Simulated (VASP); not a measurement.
Input of a VASP 6.6.1 run:

File INCAR:

```
SYSTEM = MoS2
PREC = Accurate
ENCUT = 400
EDIFF = 1E-6
ISMEAR = 0
SIGMA = 0.04
LREAL = .FALSE.
LASPH = .TRUE.
NELM = 120
ALGO = Normal
ISIF = 2
LWAVE = .FALSE.
LCHARG = .TRUE.
LDIPOL = .TRUE.
IDIPOL = 3
DIPOL = 0.5 0.5 0.376
GGA = PS
IVDW = 13
LELF = .TRUE.
LVHAR = .TRUE.
LVACPOTAV = .TRUE.
NBANDS = 20
GGA_COMPAT = .FALSE.
NELMDL = -8
```

File KPOINTS:

```
Automatic mesh
0
G
  12 12 1
  0 0 0
```

POSCAR

```
MoS2
1.0
    3.1251710999      0.0000000000      0.0000000000
   -1.5625855500      2.7064775637      0.0000000000
    0.0000000000      0.0000000000     24.5200000000
S Mo
2 1
Direct
    0.6666666667      0.3333333333      0.3124344864
    0.6666666667      0.3333333333      0.4397625735
    0.3333333333      0.6666666667      0.3760811047
```

Potentials or basis: VASP PAW PBE potentials, release 64 (S, Mo_sv).

Launch:

```console
$ cat potpaw_PBE.64/S/POTCAR potpaw_PBE.64/Mo_sv/POTCAR > POTCAR
$ mpirun -np 1 vasp_std > vasp.out
```

Q: What does it give for the dispersion energy per atom?

A: -0.172 eV.

Q: Predict the largest force.

A: 0.013 eV/Å.

Q: Predict the band gap on the k mesh.

A: 1.87 eV.

Forces in eV/Å, atoms in the order of the input:
```
S    0.000  0.000 -0.012
S    0.000  0.000 -0.001
Mo   0.000  0.000  0.013
```

Caveat: the PAW data sets were made with another functional, which shifts forces and pressure a little.

Run time: the PBEsol+D4 single point behind this (3 atoms in its input) took 1.7 min of wall time on one MPI rank of Intel Xeon 8259CL. The host was shared with other jobs.
